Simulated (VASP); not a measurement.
Here is a VASP 6.6.1 calculation.

INCAR

```
ALGO     = Normal         # electronic algorithm
EDIFF    = 1E-6           # SCF threshold, eV
ENCUT    = 520            # plane-wave cutoff, eV
GGA      = PE             # functional
ISIF     = 2              # what is computed and relaxed
ISMEAR   = 0              # smearing method
ISPIN    = 2              # spin polarisation
IVDW     = 12             # dispersion correction
LASPH    = True           # aspherical terms in the spheres
LCHARG   = False          # write CHGCAR
LMAXMIX  = 4              # l up to which the mixer works
LORBIT   = 11             # projections on sites
LREAL    = False          # projectors in reciprocal space
LWAVE    = False          # write WAVECAR
MAGMOM   = 0 0 0 0.12 0.12 0 0 0 0 0 0 0.12 0.24 # initial moments
NBANDS   = 64             # bands
NELM     = 150            # most SCF steps
PREC     = Accurate       # precision mode
SIGMA    = 0.02           # smearing width, eV
```

File KPOINTS:

```
k-points
0
Gamma
  2 2 1
```

Contents of POSCAR:

```
Pt4S8Br
1.0
    7.1400000000      0.0000000000      0.0000000000
   -3.5700000000      6.1834210000      0.0000000000
    0.0000000000      0.0000000000     13.9000000000
Pt S Br
4 8 1
Direct
   -0.0171550229     -0.0021030430      0.1730658273
   -0.0172074153      0.4974655615      0.1730461151
    0.4842008484     -0.0016526450      0.1710751079
    0.4845680510      0.4985220964      0.1719555396
    0.3170513085      0.1666435134      0.2591834532
    0.1489000291      0.3307185456      0.0837431655
    0.3169550475      0.6627649969      0.2592022302
    0.1476598038      0.8301081230      0.0840118705
    0.8144205048      0.1634928303      0.2604100719
    0.6521092075      0.3353758381      0.0835289209
    0.8164722441      0.6645030316      0.2616062590
    0.6521476100      0.8292831751      0.0835692086
    0.2025532077      0.3573921297      0.4147385612
```

Potentials or basis: VASP PAW PBE potentials, release 64 (Pt, S, Br).

Run with:

```console
$ cat potpaw_PBE.64/Pt/POTCAR potpaw_PBE.64/S/POTCAR potpaw_PBE.64/Br/POTCAR > POTCAR
$ mpirun -np 1 vasp_std > vasp.out
```

(1) What does it give for the dispersion energy per atom?

(2) Estimate the band gap on the k mesh.

Results:

(1) -0.276 eV.

(2) 0.13 eV (least direct gap 0.26 eV).

Caveat: the k points lie up to 0.51 Å⁻¹ apart; there is no dipole correction, which matters where the two faces differ; spin-orbit coupling is left out, which moves the levels of the heavy elements.

Timing: the PBE+D3(BJ) single point behind this (13 atoms in its input) took 15 min of wall time on one MPI rank of Intel Xeon Platinum 8488C (Sapphire Rapids). The host was shared, so the time is rough.
